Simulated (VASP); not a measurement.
# CsSc2 (Fm-3m) in VASP: notebook

Runs on CsSc2. Level: PBE. Tasks: single point, relaxation of cell and atoms.

All numbers are computed with VASP 6.6.1; they aren't measurements. Logs are shortened: lines on timing, memory, paths and dates and some standing lists are left out, and cuts for length are marked.

### 1 The cell of the first run

It takes space group Fm-3m (No. 225, cubic). The conventional cell has a = 7.462 Å, b = 7.462 Å, c = 7.462 Å, α = 90.00°, β = 90.00°, γ = 90.00°. Cs (site symmetry m-3m) has 8 Sc at 3.23 Å within 4.3 Å. Sc (site symmetry -43m) has 4 Cs at 3.23 Å and 6 Sc at 3.73 Å within 4.3 Å.

The cell was generated, and may not be a known phase.

### 2 Single point, PBE

Input file INCAR:

```
SYSTEM = CsSc2
ALGO = Fast ; EDIFF = 1E-6
ENCUT = 520 ; GGA = PE
ISIF = 2 ; ISMEAR = 0
LASPH = .True. ; LCHARG = .False.
LREAL = .False. ; LWAVE = .False.
NBANDS = 22 ; NELM = 80
PREC = Accurate ; SIGMA = 0.1
```

Input file KPOINTS:

```
k-points
0
Gamma
  12 12 12
  0 0 0
```

Input file POSCAR:

```
CsSc2
1.0
    0.0000000000      3.7307947587      3.7307947587
    3.7307947587      0.0000000000      3.7307947587
    3.7307947587      3.7307947587      0.0000000000
Cs Sc
1 2
Direct
    0.0000000000      0.0000000000      0.0000000000
    0.2500000000      0.2500000000      0.2500000000
    0.7500000000      0.7500000000      0.7500000000
```

Potentials or basis: VASP PAW PBE potentials, release 64 (Cs_sv, Sc_sv).

Started as:

```console
$ cat potpaw_PBE.64/Cs_sv/POTCAR potpaw_PBE.64/Sc_sv/POTCAR > POTCAR
$ mpirun -np 1 vasp_std > vasp.out
```

OUTCAR:

```text
SYSTEM = CsSc2
   EDIFF = 1E-6
   ENCUT = 520
   GGA = PE
   ISIF = 2
   ISMEAR = 0
   LASPH = .True.
   LREAL = .False.
   NELM = 80
   PREC = Accurate

 ion  position               nearest neighbor table
   1  0.000  0.000  0.000-   3 3.23   3 3.23   3 3.23   2 3.23   3 3.23   2 3.23   2 3.23   2 3.23

   2  0.250  0.250  0.250-   1 3.23   1 3.23   1 3.23   1 3.23
   3  0.750  0.750  0.750-   1 3.23   1 3.23   1 3.23   1 3.23

  LATTYP: Found a face centered cubic cell.
 ALAT       =     7.4615895174

  Lattice vectors:

 A1 = (   0.0000000000,   3.7307947587,   3.7307947587)
 A2 = (   3.7307947587,   0.0000000000,   3.7307947587)
 A3 = (   3.7307947587,   3.7307947587,   0.0000000000)

Analysis of symmetry for initial positions (statically):
=====================================================================
 Subroutine PRICEL returns:
 Original cell was already a primitive cell.

 Routine SETGRP: Setting up the symmetry group for a
 face centered cubic supercell.

 Subroutine GETGRP returns: Found 48 space group operations
 (whereof 48 operations were pure point group operations)
 out of a pool of 48 trial point group operations.

The static configuration has the point symmetry O_h .

Analysis of symmetry for dynamics (positions and initial velocities):
=====================================================================
 Subroutine PRICEL returns:
 Original cell was already a primitive cell.

 Routine SETGRP: Setting up the symmetry group for a
 face centered cubic supercell.

 Subroutine GETGRP returns: Found 48 space group operations
 (whereof 48 operations were pure point group operations)
 out of a pool of 48 trial point group operations.

The dynamic configuration has the point symmetry O_h .

 Subroutine INISYM returns: Found 48 space group operations
 (whereof 48 operations are pure point group operations),
 and found     1 'primitive' translations

----------------------------------------------------------------------------------------

                                     Primitive cell

  volume of cell :     103.8566

  direct lattice vectors                    reciprocal lattice vectors
     0.000000000  3.730794759  3.730794759    -0.134019702  0.134019702  0.134019702
     3.730794759  0.000000000  3.730794759     0.134019702 -0.134019702  0.134019702
     3.730794759  3.730794759  0.000000000     0.134019702  0.134019702 -0.134019702

  length of vectors
     5.276140546  5.276140546  5.276140546     0.232128932  0.232128932  0.232128932

  position of ions in fractional coordinates (direct lattice)
     0.000000000  0.000000000  0.000000000
     0.250000000  0.250000000  0.250000000
     0.750000000  0.750000000  0.750000000

  ion indices of the primitive-cell ions
   primitive index   ion index
                 1           1
                 2           2
                 3           3

----------------------------------------------------------------------------------------

 KPOINTS: k-points

Automatic generation of k-mesh.
 Grid dimensions read from file:
 generate k-points for:   12   12   12

 Generating k-lattice:

  Cartesian coordinates                     Fractional coordinates (reciprocal lattice)
    -0.011168308  0.011168308  0.011168308     0.083333333  0.000000000  0.000000000
     0.011168308 -0.011168308  0.011168308     0.000000000  0.083333333  0.000000000
     0.011168308  0.011168308 -0.011168308     0.000000000  0.000000000  0.083333333

  Length of vectors
     0.019344078  0.019344078  0.019344078

  Shift w.r.t. Gamma in fractional coordinates (k-lattice)
     0.000000000  0.000000000  0.000000000

 Subroutine IBZKPT returns following result:
 ===========================================

 Found     72 irreducible k-points:

 Following reciprocal coordinates:
            Coordinates               Weight
  0.000000  0.000000  0.000000      1.000000
  0.083333  0.000000  0.000000      8.000000
  0.166667  0.000000  0.000000      8.000000
  0.250000  0.000000  0.000000      8.000000
  0.333333  0.000000  0.000000      8.000000
  0.416667  0.000000  0.000000      8.000000
[... 16 lines left out ...]
  0.500000  0.166667  0.000000     24.000000
 -0.416667  0.166667  0.000000     24.000000
 [... further k-points ...]
   k-points           NKPTS =     72   k-points in BZ     NKDIM =     72   number of bands    NBANDS=     22
   number of dos      NEDOS =    301   number of ions     NIONS =      3
   total plane-waves  NPLWV =  64000
   dimension x,y,z NGX =    40 NGY =   40 NGZ =   40
   dimension x,y,z NGXF=    80 NGYF=   80 NGZF=   80
   ions per type =               1   2
   NGX,Y,Z   is equivalent  to a cutoff of  12.60, 12.60, 12.60 a.u.
   NGXF,Y,Z  is equivalent  to a cutoff of  25.21, 25.21, 25.21 a.u.
 SYSTEM =  CsSc2
   PREC   = accura    normal or accurate (medium, high low for compatibility)
   ISTART =      0    job   : 0-new  1-cont  2-samecut
   ICHARG =      2    charge: 1-file 2-atom 10-const
   ISPIN  =      1    spin polarized calculation?
   LNONCOLLINEAR =      F non collinear calculations
   LSORBIT =      F    spin-orbit coupling
   LASPH  =      T    aspherical Exc in radial PAW
   ENCUT  =  520.0 eV  38.22 Ry    6.18 a.u.   9.81  9.81  9.81*2*pi/ulx,y,z
   NELM   =     80;   NELMIN=  2; NELMDL= -5     # of ELM steps
   EDIFF  = 0.1E-05   stopping-criterion for ELM
   LREAL  =      F    real-space projection
   EDIFFG = 0.1E-04   stopping-criterion for IOM
   NSW    =      0    number of steps for IOM
   IBRION =     -1    ionic relax: 0-MD 1-quasi-New 2-CG
   NFREE  =      0    steps in history (QN), initial steepest desc. (CG)
   ISIF   =      2    stress and relaxation
   ISYM   =      2    0-nonsym 1-usesym 2-fastsym
   POTIM  = 0.5000    time-step for ionic-motion
   TEBEG  =    0.0;   TEEND  =   0.0 temperature during run
   PSTRESS=    0.0 pullay stress
   NELECT =      31.0000    total number of electrons
   NUPDOWN=      -1.0000    fix difference up-down
   EMIN   =  10.00;   EMAX   =-10.00  energy-range for DOS
   EFERMI =   0.00;   METHOD = LEGACY
   ISMEAR =     0;   SIGMA  =   0.10  broadening in eV -4-tet -1-fermi 0-gaus
   EFERMI_NEDOS =   21; number of points for ismear=-14 and -15
   IALGO  =     68    algorithm
   IMIX   =      4    mixing-type and parameters
     AMIX     =   0.40;   BMIX     =  1.00
     AMIX_MAG =   1.60;   BMIX_MAG =  1.00
  volume/ion in A,a.u.               =      34.62       233.62
  Fermi-wavevector in a.u.,A,eV,Ry     =   1.094084  2.067519 16.286446  1.197020
  Thomas-Fermi vector in A             =   2.230382
   LORBIT       =      0    0 simple, 1 ext, 2 COOP (PROOUT), +10 PAW based schemes
   GGA     = PE    functional components
   LHFCALC =     F    Hartree Fock is set to
   AEXX    =    0.0000 exact exchange contribution
   IVDW    =     0    specifies the selected vdW correction
   LEPSILON=     F    determine dielectric tensor
   LRPA    =     F    only Hartree local field effects (RPA)
 non-spin polarized calculation
 RMM-DIIS sequential band-by-band and
 Gauss-broadening in eV      SIGMA  =   0.10
  energy-cutoff  :      520.00
  volume of cell :      103.86
 maximum number of plane-waves:      2826
   NGX = 19   NGY = 19   NGZ = 19

 number of electron      31.0000005 magnetization

 Free energy of the ion-electron system (eV)
  ---------------------------------------------------
  ext. energy  EPLUGINS =         0.00000000
  ---------------------------------------------------
  free energy    TOTEN  =        -8.84784190 eV

  energy without entropy =       -8.82793792  energy(sigma->0) =       -8.83788991

 E-fermi :   2.8278     XC(G=0):  -8.8399

 val. band max:        2.8221268221   @ k =   0.5000   0.3333   0.0000
 cond. band min:       2.8349609956   @ k =   0.5000   0.4167   0.0833
 fundamental gap:      0.0128341735
 Fermi energy:         2.8278352418

 k-point     1 :       0.0000    0.0000    0.0000
  band No.  band energies     occupation
      1     -47.3959      2.00000
      2     -47.3855      2.00000
      3     -26.0495      2.00000
      4     -26.0494      2.00000
      5     -26.0494      2.00000
      6     -26.0062      2.00000
[... 14 lines left out ...]
     21       3.8716      0.00000
     22       5.0989      0.00000

 k-point     2 :       0.0833    0.0000    0.0000
  band No.  band energies     occupation
      1     -47.3957      2.00000
      2     -47.3857      2.00000
      3     -26.0489      2.00000
      4     -26.0488      2.00000
      5     -26.0488      2.00000
      6     -26.0074      2.00000
[... 14 lines left out ...]
     21       4.0197      0.00000
     22       4.9349      0.00000

 k-point     3 :       0.1667    0.0000    0.0000
  band No.  band energies     occupation
      1     -47.3952      2.00000
      2     -47.3862      2.00000
      3     -26.0473      2.00000
      4     -26.0467      2.00000
      5     -26.0467      2.00000
      6     -26.0108      2.00000
[... 14 lines left out ...]
     21       4.0418      0.00000
     22       4.7399      0.00000

 k-point     4 :       0.2500    0.0000    0.0000
  band No.  band energies     occupation
      1     -47.3943      2.00000
      2     -47.3870      2.00000
      3     -26.0448      2.00000
      4     -26.0434      2.00000
      5     -26.0434      2.00000
      6     -26.0156      2.00000
[... 14 lines left out ...]
     21       4.0460      0.00000
     22       4.6303      0.00000

 k-point     5 :       0.3333    0.0000    0.0000
  band No.  band energies     occupation
      1     -47.3932      2.00000
      2     -47.3881      2.00000
      3     -26.0417      2.00000
      4     -26.0391      2.00000
      5     -26.0391      2.00000
      6     -26.0210      2.00000
[... 417 lines left out ...]
 k-point    22 :       0.4167    0.1667    0.0000
  band No.  band energies     occupation
      1     -47.3926      2.00000
      2     -47.3886      2.00000
      3     -26.0494      2.00000
      4     -26.0467      2.00000
      5     -26.0425      2.00000
      6     -26.0178      2.00000
[... 14 lines left out ...]
     21       4.1052      0.00000
     22       4.3572      0.00000

 k-point    23 :       0.5000    0.1667    0.0000
  band No.  band energies     occupation
      1     -47.3915      2.00000
      2     -47.3898      2.00000
      3     -26.0507      2.00000
      4     -26.0432      2.00000
      5     -26.0424      2.00000
      6     -26.0161      2.00000
[... 14 lines left out ...]
     21       4.0927      0.00000
     22       4.4308      0.00000

 k-point    24 :      -0.4167    0.1667    0.0000
  band No.  band energies     occupation
      1     -47.3910      2.00000
      2     -47.3903      2.00000
      3     -26.0534      2.00000
      4     -26.0398      2.00000
      5     -26.0370      2.00000
      6     -26.0213      2.00000
[... 14 lines left out ...]
     21       4.0091      0.00000
     22       4.5522      0.00000

 [... further k-points ...]

------------------------ aborting loop because EDIFF is reached ----------------------------------------

  FORCE on cell =-STRESS in cart. coord.  units (eV):
  Direction    XX          YY          ZZ          XY          YZ          ZX
  --------------------------------------------------------------------------------------
  -------------------------------------------------------------------------------------
  Total        0.0874045      0.0874045      0.0874045      0.0000000     -0.0000000      0.0000000
  in kB        1.3483739      1.3483739      1.3483739      0.0000000     -0.0000000      0.0000000
  external PRESSURE =       1.3483739 kB  Pullay stress =       0.0000000 kB

 VOLUME and BASIS-vectors are now :
 -----------------------------------------------------------------------------
  energy-cutoff  :      520.00
  volume of cell :      103.86
      direct lattice vectors                 reciprocal lattice vectors
     0.000000000  3.730794759  3.730794759    -0.134019702  0.134019702  0.134019702
     3.730794759  0.000000000  3.730794759     0.134019702 -0.134019702  0.134019702
     3.730794759  3.730794759  0.000000000     0.134019702  0.134019702 -0.134019702

 POSITION                                       TOTAL-FORCE (eV/Angst)
 -----------------------------------------------------------------------------------
      0.00000      0.00000      0.00000        -0.000000     -0.000000     -0.000000
      1.86540      1.86540      1.86540        -0.000000     -0.000000      0.000000
      5.59619      5.59619      5.59619         0.000000      0.000000     -0.000000
 -----------------------------------------------------------------------------------
    total drift:                                0.000000     -0.000000      0.000000

  FREE ENERGIE OF THE ION-ELECTRON SYSTEM (eV)
  ---------------------------------------------------
  free  energy   TOTEN  =        -8.8478419004 eV

  energy  without entropy=       -8.8279379200  energy(sigma->0) =       -8.83788991
```

It took 5.7 min on 1 thread of Intel Xeon Platinum 8488C (Sapphire Rapids), shared host; peak memory 0.34 GiB.

What came out:

```
Free energy            : -8.8478 eV
Pressure               : 0.1 GPa
Band gap on the k mesh : zero (an odd number of electrons rules out a gap without spin polarisation)
```

Caveat: spin-orbit coupling is left out, which moves the levels of the heavy elements.

### 3 Relaxation of cell and atoms, PBE

Input file INCAR:

```
  PREC = Accurate
  ENCUT = 600
  EDIFF = 1E-7
  ISMEAR = 0
  SIGMA = 0.1
  LREAL = F
  LASPH = T
  NELM = 100
  ALGO = Fast
  ISIF = 3
  LWAVE = F
  LCHARG = F
  GGA = PE
  IBRION = 2
  NSW = 100
  EDIFFG = -0.01
```

Input file KPOINTS:

```
regular mesh
0
Gamma
  12 12 12
```

POSCAR is that of step 2.

Potentials or basis: VASP PAW PBE potentials, release 64 (Cs_sv, Sc_sv).

Started as:

```console
$ cat potpaw_PBE.64/Cs_sv/POTCAR potpaw_PBE.64/Sc_sv/POTCAR > POTCAR
$ mpirun -np 1 vasp_std > vasp.out
```

Wall time 17 min (1 thread of Intel Xeon Platinum 8488C (Sapphire Rapids), shared host); peak memory 0.4 GiB.

The run converged. Its results:

- Free energy: -8.8484 eV
- Relaxed volume: 34.91 Å³/atom
- Relaxed cell: a = 5.291 Å, b = 5.291 Å, c = 5.291 Å, α = 60.00°, β = 60.00°, γ = 60.00°
- Space group after relaxing (to 0.1 Å): Fm-3m (No. 225)
- Energy gained by relaxing: 0.1 meV/atom
- Ionic steps: 3
- Pressure after relaxing: 0.0 GPa
- Band gap on the k mesh: zero (an odd number of electrons rules out a gap without spin polarisation)

The path:
| step | energy change (eV) | largest force (eV/Å) | pressure (GPa) | volume (Å³) |
| --- | --- | --- | --- | --- |
| 1 | 0.0000 | 0.0000 | 0.16 | 103.86 |
| 2 | -0.0004 | 0.0000 | 0.06 | 104.38 |
| 3 | -0.0004 | 0.0000 | 0.01 | 104.73 |

Final structure:
```xyz
3
Lattice="0.0000 3.7412 3.7412 3.7412 0.0000 3.7412 3.7412 3.7412 0.0000" Properties=species:S:1:pos:R:3 pbc="T T T"
Cs    0.0000    0.0000    0.0000
Sc    1.8706    1.8706    1.8706
Sc    5.6118    5.6118    5.6118
```

Levels at points of the mesh, in eV from the Fermi level:
| k point | band 11 | band 12 | band 13 | band 14 | band 15 | band 16 | band 17 | band 18 | band 19 |
| --- | --- | --- | --- | --- | --- | --- | --- | --- | --- |
| (0.00, 0.00, 0.00) | -9.84 | -9.84 | -3.15 | -0.63 | -0.63 | 0.98 | 0.99 | 1.01 | 1.03 |
| (0.50, 0.00, 0.00) | -9.85 | -9.85 | -1.36 | -0.46 | -0.19 | -0.19 | 0.63 | 0.63 | 0.78 |
| (0.50, 0.50, 0.00) | -9.87 | -9.87 | -1.21 | -1.18 | -0.10 | 0.04 | 0.78 | 0.80 | 0.80 |

Caveat: spin-orbit coupling is left out, which moves the levels of the heavy elements.
